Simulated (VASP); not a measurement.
W:

```xyz
1
Lattice="-1.5677 1.5677 1.5677 1.5677 -1.5677 1.5677 1.5677 1.5677 -1.5677" Properties=species:S:1:pos:R:3 pbc="T T T"
W     0.0000    0.0000    0.0000
```

Base run:

| Quantity | Value |
| --- | --- |
| Program | VASP 6.6.1 |
| Functional | LDA |
| Potentials or basis | VASP PAW LDA potentials, release 64 (W_sv) |
| Cutoff | 500 eV |
| k mesh | 14 × 14 × 14 |
| Occupations | fermi-dirac, width 0.08 eV |
| Spin | no spin polarisation |

Its results: pressure 1.9 GPa.

**Question.** The run is repeated on the same cell with these changes: spin from no spin polarisation to non-collinear spin, zero start, spin-orbit coupling; further incar settings from ALGO = Normal; EDIFF = 1e-06; NBANDS = 13 to ALGO = Normal; EDIFF = 1e-06; NBANDS = 25. What comes out?

**Answer.** Pressure 2.8 GPa; net moment 0.00 μB per cell.

Wall times: LDA single point, 13 s; LDA single point with spin-orbit coupling, 60 s. They ran on one MPI rank of Intel Xeon 8481C. The times give a sense of scale, and aren't a controlled comparison. The hosts were shared, so the times are rough.
